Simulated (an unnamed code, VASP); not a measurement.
**One calculation of Pb8S7, two programs**

```xyz
15
Lattice="0.0000 -5.9336 0.0000 5.9336 0.0000 0.0000 0.0000 0.0000 11.8682" Properties=species:S:1:pos:R:3 pbc="T T T"
Pb    2.9668   -1.4834    1.4835
Pb    0.0000   -4.4502    1.4835
Pb    2.9668   -4.4502   10.3388
Pb    0.0000   -1.4834   10.4133
Pb    2.9668   -4.4502    4.4960
Pb    0.0000   -1.4834    4.4220
Pb    2.9668   -1.4834    7.4178
Pb    0.0000   -4.4502    7.4178
S     0.0000   -1.4834    7.4179
S     2.9668   -1.4834    4.4216
S     0.0000   -4.4502    4.4216
S     2.9668   -1.4834   10.4132
S     0.0000   -4.4502   10.4132
S     2.9668   -4.4502    1.4836
S     0.0000   -1.4834    1.4837
```

Change from the starting cell: S vacancy, atoms relaxed.

Alike in both runs: functional PBE; dispersion D3(BJ); k mesh 4 × 4 × 2; occupations gaussian, width 0.05 eV; no spin polarisation.

The unnamed code relaxed the structure, and its values are those at the end. VASP's run is a single point on that final structure, the one shown.

|  | VASP | unnamed code |
| --- | --- | --- |
| version | VASP 6.6.1 | unnamed code |
| potentials or method | VASP PAW PBE potentials, release 64 (Pb_d, S) | scalar-relativistic, plane waves, PAW |
| plane-wave cutoff (eV) | 520 | 420 |
| valence electrons in the cell | 154 | 154 |

|  | VASP | unnamed code | unnamed code less VASP |
| --- | --- | --- | --- |
| gap on the k mesh at the Fermi level (eV) | none | none | - |
| pressure (GPa) | -0.3 | -0.2 | +0.07 |
| rms of the force components (eV/Å) | 0.004 | 0.001 | -0.0033 |

A gap of «none» marks a metal or a gap that the smearing closes. The unnamed code's warnings: dispersion switch in reach, stress scf threshold loose, structure snapped to symmetry.

Spin-orbit coupling is off throughout.

How long it took:

- unnamed code: 27 s of wall time on 4 threads (processor not recorded), started by `dft run input.yaml --threads 4 --pin off --max-ram 9216MiB --backend cpu --events-out ev --progress --plain --runs-dir out`.

Each run was timed once on a host shared with other jobs, which can slow it. The unnamed code's time covers its whole relaxation, of 3 steps. The unnamed code was a development build.
